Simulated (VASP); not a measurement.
Input of a VASP 6.6.1 run:

File INCAR:

```
  ALGO = Fast
  EDIFF = 1E-6
  EDIFFG = -0.005
  ENCUT = 600
  GGA = PE
  IBRION = 2
  ISIF = 3
  ISMEAR = 0
  LASPH = True
  LCHARG = False
  LREAL = False
  LWAVE = False
  NELM = 60
  NSW = 100
  PREC = Accurate
  SIGMA = 0.1
```

The input KPOINTS:

```
k-points
0
Gamma
  12 12 6
```

Contents of POSCAR:

```
ZrVB4
1.0
    3.0809897187      0.0000000000      0.0000000000
   -1.5404948594      2.6682153652      0.0000000000
    0.0000000000      0.0000000000      6.5964445881
Zr V B
1 1 4
Direct
    0.0000000000      0.0000000000      0.5000000000
    0.0000000000      0.0000000000      0.0000000000
    0.3333333333      0.6666666667      0.7725499320
    0.3333333333      0.6666666667      0.2274500680
    0.6666666667      0.3333333333      0.7725499320
    0.6666666667      0.3333333333      0.2274500680
```

Potentials or basis: VASP PAW PBE potentials, release 64 (Zr_sv, V_sv, B).

Run with:

```console
$ cat potpaw_PBE.64/Zr_sv/POTCAR potpaw_PBE.64/V_sv/POTCAR potpaw_PBE.64/B/POTCAR > POTCAR
$ mpirun -np 1 vasp_std > vasp.out
```

Problem. Estimate the band gap on the k mesh.

Solution. Zero (an odd number of electrons rules out a gap without spin polarisation).

Problem. Predict the relaxed cell.

Solution. a = 3.085 Å, b = 3.085 Å, c = 6.580 Å, α = 90.00°, β = 90.00°, γ = 120.00°.

Problem. Estimate the relaxed volume.

Solution. 9.04 Å³/atom.

Problem. Estimate the space group after relaxing (to 0.1 Å).

Solution. P6/mmm (No. 191).

Final structure:
```yaml
crystal:
  lattice:
    - [3.08550, 0.00000, 0.00000]
    - [-1.54275, 2.67212, 0.00000]
    - [0.00000, 0.00000, 6.58047]
  atoms:
    - { symbol: Zr, position: [0.00000, 0.00000, 0.50000] }
    - { symbol: V, position: [0.00000, 0.00000, 0.00000] }
    - { symbol: B, position: [0.33333, 0.66667, 0.77241] }
    - { symbol: B, position: [0.33333, 0.66667, 0.22759] }
    - { symbol: B, position: [0.66667, 0.33333, 0.77241] }
    - { symbol: B, position: [0.66667, 0.33333, 0.22759] }
```

Caveat: an odd number of electrons without spin polarisation forces a metal; a magnetic or distorted state may lie lower.

The PBE cell relaxation behind this (6 atoms in its input) needed 18 min (wall time) on one MPI rank of virtual AMD Turin. The host was shared with other jobs.
